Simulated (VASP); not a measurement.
# FeSi (P2_13) in VASP: single point with PBE

Aim: the single point of FeSi with PBE.

Program: VASP 6.6.1. These are calculated values, not measurements. Logs are shortened: lines on timing, memory, paths and dates and some standing lists are left out, and cuts for length are marked.

## 1. The cell of the first run

The structure is cubic, space group P2_13 (No. 198). The conventional cell has a = 4.402 Å, b = 4.402 Å, c = 4.402 Å, α = 90.00°, β = 90.00°, γ = 90.00°. Within 3.0 Å of Fe (site symmetry 3) lie 7 Si at 2.26 to 2.46 Å and 6 Fe at 2.70 Å. Within 3.0 Å of Si (site symmetry 3) lie 7 Fe at 2.26 to 2.46 Å and 6 Si at 2.73 Å.

## 2. Single point, PBE, collinear spin, ferromagnetic start

The input, INCAR:

```
  PREC = Accurate
  ENCUT = 520
  EDIFF = 1E-6
  ISMEAR = -1
  SIGMA = 0.05
  LREAL = F
  LASPH = T
  NELM = 150
  ALGO = Normal
  ISIF = 2
  LWAVE = F
  LCHARG = F
  ISPIN = 2
  MAGMOM = 3 3 3 3 0 0 0 0
  LORBIT = 11
  LMAXMIX = 4
  GGA = PE
  NBANDS = 38
```

The input, KPOINTS:

```
Automatic mesh
0
Gamma
  8 8 8
```

The input, POSCAR:

```
FeSi
1.0
    4.4022097900      0.0000000000      0.0000000000
    0.0000000000      4.4022097900      0.0000000000
    0.0000000000      0.0000000000      4.4022097900
Fe Si
4 4
Direct
    0.8624640697      0.6375359303      0.3624640697
    0.6375359303      0.3624640697      0.8624640697
    0.3624640697      0.8624640697      0.6375359303
    0.1375359303      0.1375359303      0.1375359303
    0.1584999272      0.3415000728      0.6584999272
    0.3415000728      0.6584999272      0.1584999272
    0.6584999272      0.1584999272      0.3415000728
    0.8415000728      0.8415000728      0.8415000728
```

Potentials or basis: VASP PAW PBE potentials, release 64 (Fe, Si).

On the command line:

```bash
cat potpaw_PBE.64/Fe/POTCAR potpaw_PBE.64/Si/POTCAR > POTCAR
mpirun -np 1 vasp_std > vasp.out
```

OUTCAR:

```text
PREC = Accurate
   ENCUT = 520
   EDIFF = 1E-6
   ISMEAR = -1
   LREAL = F
   LASPH = T
   NELM = 150
   ISIF = 2
   ISPIN = 2
   LORBIT = 11
   GGA = PE

 ion  position               nearest neighbor table
   1  0.862  0.638  0.362-   5 2.26   6 2.29   7 2.29   8 2.29   7 2.46   8 2.46   6 2.46   2 2.70
                             2 2.70   3 2.70   4 2.70   3 2.70   4 2.70
   2  0.638  0.362  0.862-   6 2.26   5 2.29   7 2.29   8 2.29   5 2.46   7 2.46   8 2.46   1 2.70
                             1 2.70   3 2.70   3 2.70   4 2.70   4 2.70
   3  0.362  0.862  0.638-   7 2.26   6 2.29   5 2.29   8 2.29   6 2.46   5 2.46   8 2.46   1 2.70
                             4 2.70   2 2.70   2 2.70   1 2.70   4 2.70
   4  0.138  0.138  0.138-   8 2.26   6 2.29   7 2.29   5 2.29   6 2.46   5 2.46   7 2.46   2 2.70
                             3 2.70   1 2.70   3 2.70   1 2.70   2 2.70
   5  0.158  0.342  0.658-   1 2.26   2 2.29   3 2.29   4 2.29   3 2.46   4 2.46   2 2.46   8 2.73
                             6 2.73   6 2.73   8 2.73   7 2.73   7 2.73
   6  0.342  0.658  0.158-   2 2.26   1 2.29   3 2.29   4 2.29   1 2.46   3 2.46   4 2.46   8 2.73
                             5 2.73   5 2.73   7 2.73   7 2.73   8 2.73
   7  0.658  0.158  0.342-   3 2.26   2 2.29   1 2.29   4 2.29   2 2.46   1 2.46   4 2.46   8 2.73
                             8 2.73   5 2.73   6 2.73   6 2.73   5 2.73
   8  0.842  0.842  0.842-   4 2.26   2 2.29   3 2.29   1 2.29   2 2.46   1 2.46   3 2.46   5 2.73
                             6 2.73   7 2.73   7 2.73   5 2.73   6 2.73

  LATTYP: Found a simple cubic cell.
 ALAT       =     4.4022097900

  Lattice vectors:

 A1 = (   4.4022097900,   0.0000000000,   0.0000000000)
 A2 = (   0.0000000000,   4.4022097900,   0.0000000000)
 A3 = (   0.0000000000,   0.0000000000,   4.4022097900)

Analysis of symmetry for initial positions (statically):
=====================================================================
 Subroutine PRICEL returns:
 Original cell was already a primitive cell.

 Routine SETGRP: Setting up the symmetry group for a
 simple cubic supercell.

 Subroutine GETGRP returns: Found 12 space group operations
 (whereof  3 operations were pure point group operations)
 out of a pool of 48 trial point group operations.

The static configuration has the point symmetry C_3 .
 The point group associated with its full space group is T   .

Analysis of symmetry for dynamics (positions and initial velocities):
=====================================================================
 Subroutine PRICEL returns:
 Original cell was already a primitive cell.

 Routine SETGRP: Setting up the symmetry group for a
 simple cubic supercell.

 Subroutine GETGRP returns: Found 12 space group operations
 (whereof  3 operations were pure point group operations)
[... 179 lines left out ...]

 E-fermi :  10.2156     XC(G=0): -12.9555

 val. band max:       10.1363082374   @ k =  -0.1250   0.3750   0.0000
 cond. band min:      10.2961728190   @ k =   0.3750   0.1250   0.1250
 fundamental gap:      0.1598645816
 Fermi energy:        10.2155678602

 spin component 1

 k-point     1 :       0.0000    0.0000    0.0000
  band No.  band energies     occupation
      1      -3.3624      1.00000
      2       2.0985      1.00000
      3       2.0985      1.00000
      4       2.0985      1.00000
      5       4.9499      1.00000
      6       4.9499      1.00000
[... 925 lines left out ...]
     35      15.7679      0.00000
     36      16.4221      0.00000

 [... further k-points ...]

 spin component 2

 k-point     1 :       0.0000    0.0000    0.0000
  band No.  band energies     occupation
      1      -3.3624      1.00000
      2       2.0986      1.00000
      3       2.0986      1.00000
      4       2.0986      1.00000
      5       4.9499      1.00000
      6       4.9499      1.00000
[... 925 lines left out ...]
     35      15.7679      0.00000
     36      16.4221      0.00000

 [... further k-points ...]

 [bands above 36 left out]

------------------------ aborting loop because EDIFF is reached ----------------------------------------

  FORCE on cell =-STRESS in cart. coord.  units (eV):
  Direction    XX          YY          ZZ          XY          YZ          ZX
  --------------------------------------------------------------------------------------
  -------------------------------------------------------------------------------------
  Total        3.9956223      3.9956223      3.9956223     -0.0000000     -0.0000000      0.0000000
  in kB       75.0382681     75.0382681     75.0382681     -0.0000000     -0.0000000      0.0000000
  external PRESSURE =      75.0382681 kB  Pullay stress =       0.0000000 kB

 VOLUME and BASIS-vectors are now :
 -----------------------------------------------------------------------------
  energy-cutoff  :      520.00
  volume of cell :       85.31
      direct lattice vectors                 reciprocal lattice vectors
     4.402209790  0.000000000  0.000000000     0.227158643  0.000000000  0.000000000
     0.000000000  4.402209790  0.000000000     0.000000000  0.227158643  0.000000000
     0.000000000  0.000000000  4.402209790     0.000000000  0.000000000  0.227158643

 POSITION                                       TOTAL-FORCE (eV/Angst)
 -----------------------------------------------------------------------------------
      3.79675      2.80657      1.59564        -0.021345      0.021345     -0.021345
      2.80657      1.59564      3.79675         0.021345     -0.021345     -0.021345
      1.59564      3.79675      2.80657        -0.021345     -0.021345      0.021345
      0.60546      0.60546      0.60546         0.021345      0.021345      0.021345
      0.69775      1.50335      2.89885        -0.000739      0.000739     -0.000739
      1.50335      2.89885      0.69775         0.000739     -0.000739     -0.000739
      2.89885      0.69775      1.50335        -0.000739     -0.000739      0.000739
      3.70446      3.70446      3.70446         0.000739      0.000739      0.000739
 -----------------------------------------------------------------------------------
    total drift:                               -0.000001     -0.000001     -0.000000

  FREE ENERGIE OF THE ION-ELECTRON SYSTEM (eV)
  ---------------------------------------------------
  free  energy   TOTEN  =       -58.7327338204 eV

  energy  without entropy=      -58.6965165366  energy(sigma->0) =      -58.71462518

 total charge

# of ion       s       p       d       tot
------------------------------------------
    1        0.454   0.679   6.605   7.738
    2        0.454   0.679   6.605   7.738
    3        0.454   0.679   6.605   7.738
    4        0.454   0.679   6.605   7.738
    5        0.737   0.920   0.000   1.657
    6        0.737   0.920   0.000   1.657
    7        0.737   0.920   0.000   1.657
    8        0.737   0.920   0.000   1.657
--------------------------------------------------
tot          4.766   6.394  26.421  37.581

 magnetization (x)

# of ion       s       p       d       tot
------------------------------------------
    1       -0.000   0.000   0.000   0.000
    2       -0.000   0.000   0.000   0.000
    3       -0.000   0.000   0.000   0.000
    4       -0.000   0.000   0.000   0.000
    5       -0.000  -0.000   0.000  -0.000
    6       -0.000  -0.000   0.000  -0.000
    7       -0.000  -0.000   0.000  -0.000
    8       -0.000  -0.000   0.000  -0.000
--------------------------------------------------
tot         -0.000   0.000   0.000   0.000
```

OSZICAR:

```text
N       E                     dE             d eps       ncg     rms          rms(c)
DAV:   1     0.352253837040E+03    0.35225E+03   -0.19547E+04  6840   0.142E+03
DAV:   2    -0.344807433436E+02   -0.38673E+03   -0.36506E+03  6840   0.338E+02
DAV:   3    -0.628812248818E+02   -0.28400E+02   -0.26522E+02  7654   0.109E+02
DAV:   4    -0.640788995846E+02   -0.11977E+01   -0.11859E+01  9562   0.210E+01
DAV:   5    -0.641069118167E+02   -0.28012E-01   -0.27999E-01  8888   0.306E+00    0.361E+01
DAV:   6    -0.685902986256E+02   -0.44834E+01   -0.90566E+01  9728   0.123E+02    0.287E+01
DAV:   7    -0.587892327395E+02    0.98011E+01   -0.39506E+01  8308   0.895E+01    0.926E+00
DAV:   8    -0.587743373732E+02    0.14895E-01   -0.31112E+00  9602   0.113E+01    0.447E+00
DAV:   9    -0.587053729961E+02    0.68964E-01   -0.23874E-01 10312   0.550E+00    0.246E+00
DAV:  10    -0.587211319504E+02   -0.15759E-01   -0.51729E-02 10708   0.228E+00    0.182E+00
DAV:  11    -0.587320193369E+02   -0.10887E-01   -0.62261E-02 10736   0.318E+00    0.504E-01
DAV:  12    -0.587324945093E+02   -0.47517E-03   -0.13548E-02 10328   0.150E+00    0.379E-01
DAV:  13    -0.587327375751E+02   -0.24307E-03   -0.63783E-04  9418   0.382E-01    0.105E-01
DAV:  14    -0.587327395472E+02   -0.19721E-05   -0.14140E-04  9620   0.973E-02    0.374E-02
DAV:  15    -0.587327343301E+02    0.52170E-05   -0.14875E-05  8988   0.463E-02    0.167E-02
DAV:  16    -0.587327338204E+02    0.50977E-06   -0.14632E-06  4720   0.120E-02
   1 F= -.58732734E+02 E0= -.58714625E+02  d E =-.362173E-01  mag=     0.0008
```

stdout:

```text
POSCAR found type information on POSCAR FeSi
 POSCAR found :  2 types and       8 ions
 scaLAPACK will be used
 LDA part: xc-table for (Slater+PW92), standard interpolation
 POSCAR, INCAR and KPOINTS ok, starting setup
 FFT: planning ... GRIDC
 FFT: planning ... GRID_SOFT
 FFT: planning ... GRID
 WAVECAR not read
 entering main loop
```

Run time: 5.8 min. Hardware: 1 thread of Intel Xeon (Emerald Rapids), shared host; peak memory 0.37 GiB.

Results:

```yaml
Free_energy: -58.7327 eV
Pressure: 7.5 GPa
Largest_force: 0.037 eV/Å
Band_gap_on_the_k_mesh: 0.16 eV (least direct gap 0.17 eV)
Net_moment: 0.00 μB per cell
Valence_electrons_inside_the_program's_atomic_spheres: Fe 7.74; Si 1.66
```

Forces on the atoms (eV/Å):
```
Fe  -0.021  0.021 -0.021
Fe   0.021 -0.021 -0.021
Fe  -0.021 -0.021  0.021
Fe   0.021  0.021  0.021
Si  -0.001  0.001 -0.001
Si   0.001 -0.001 -0.001
Si  -0.001 -0.001  0.001
Si   0.001  0.001  0.001
```

Levels at points of the mesh, in eV from the valence-band top:
Spin up:
```tsv
k point	band 20	band 21	band 22	band 23	band 24	band 25	band 26	band 27	band 28	band 29
(0.00, 0.00, 0.00)	-0.30	-0.30	-0.30	-0.05	-0.05	0.69	0.69	0.69	3.18	3.18
(0.50, 0.00, 0.00)	-1.30	-0.40	-0.40	-0.01	-0.01	0.20	0.20	1.78	1.78	2.35
(0.50, 0.50, 0.00)	-1.32	-1.06	-1.06	-0.38	-0.38	0.66	0.66	1.35	1.35	2.84
(0.50, 0.50, 0.50)	-0.77	-0.70	-0.70	-0.70	-0.70	0.51	0.51	0.51	0.51	5.85
```
Spin down:
```csv
k point,band 20,band 21,band 22,band 23,band 24,band 25,band 26,band 27,band 28,band 29
"(0.00, 0.00, 0.00)",-0.30,-0.30,-0.30,-0.05,-0.05,0.69,0.69,0.69,3.18,3.18
"(0.50, 0.00, 0.00)",-1.30,-0.40,-0.40,-0.01,-0.01,0.20,0.20,1.78,1.78,2.35
"(0.50, 0.50, 0.00)",-1.32,-1.06,-1.06,-0.38,-0.38,0.66,0.66,1.35,1.35,2.84
"(0.50, 0.50, 0.50)",-0.77,-0.70,-0.70,-0.70,-0.70,0.51,0.51,0.51,0.51,5.85
```

Caveat: the cell stands under pressure; the moments typed at the start vanished in this run. A k mesh can miss the band edges.
